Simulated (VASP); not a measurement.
Crystal: SiS2.

```xyz
3
Lattice="0.0000 2.9470 2.9470 2.9470 0.0000 2.9470 2.9470 2.9470 0.0000" Properties=species:S:1:pos:R:3 pbc="T T T"
Si    0.0000    0.0000    0.0000
S     1.4735    1.4735    1.4735
S     4.4204    4.4204    4.4204
```

Base run:

* Program: VASP 6.6.1
* Functional: PBE
* Potentials or basis: VASP PAW PBE potentials, release 64 (Si, S)
* Cutoff: 500 eV
* k mesh: 6 × 6 × 6
* Occupations: fermi-dirac, width 0.02 eV
* Spin: no spin polarisation

Its results: band gap on the k mesh zero (bands 8 and 9 overlap by 2.55 eV); pressure 0.5 GPa.

Task: After a change of settings the same cell gave: band gap on the k mesh zero (bands 8 and 9 overlap by 2.19 eV); pressure -4.8 GPa. Which change was it?
A. further incar settings from ALGO = Normal; EDIFF = 1e-06; NBANDS = 15 to ALGO = Normal; EDIFF = 1e-06; NBANDS = 15; ISYM = 0
B. occupations from fermi-dirac, width 0.02 eV to gaussian, width 0.2 eV
C. dispersion from none to D3(BJ)
D. k mesh from 6 × 6 × 6 to 2 × 2 × 2

Result: D.

Caveats: some runs use coarse meshes.

Timing: 11 timed runs behind this (inputs of 3 atoms) took 7 s to 12 min of wall time each (median 57 s), on one MPI rank of Intel Xeon 8259CL. The hosts were shared, so the times are rough.
